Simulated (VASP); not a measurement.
A run of VASP 6.6.1 is set up as follows.

File INCAR:

```
  ALGO = Normal
  EDIFF = 1E-6
  ENCUT = 500
  GGA = PE
  GGA_COMPAT = False
  ISIF = 2
  ISMEAR = -1
  LASPH = True
  LCHARG = False
  LREAL = False
  LWAVE = False
  NBANDS = 8
  NELM = 120
  PREC = Accurate
  SIGMA = 0.1
```

Contents of KPOINTS:

```
k-points
0
Gamma
  10 10 10
```

File POSCAR:

```
Al
1.0
    0.0000000000      2.0248050000      2.0248050000
    2.0248050000      0.0000000000      2.0248050000
    2.0248050000      2.0248050000      0.0000000000
Al
1
Direct
    0.0000000000      0.0000000000      0.0000000000
```

Potentials or basis: VASP PAW PBE potentials, release 64 (Al).

Run with:

```console
$ cat potpaw_PBE.64/Al/POTCAR > POTCAR
$ mpirun -np 1 vasp_std > vasp.out
```

Task: Estimate the pressure.

Result: -0.5 GPa.

Task: Predict the band gap on the k mesh.

Result: Zero (an odd number of electrons rules out a gap without spin polarisation).

Cost: the PBE single point behind this needed 8.9 s (wall time) on one MPI rank of AMD EPYC 7R43 (Zen 3). The host was shared, so the time is rough.
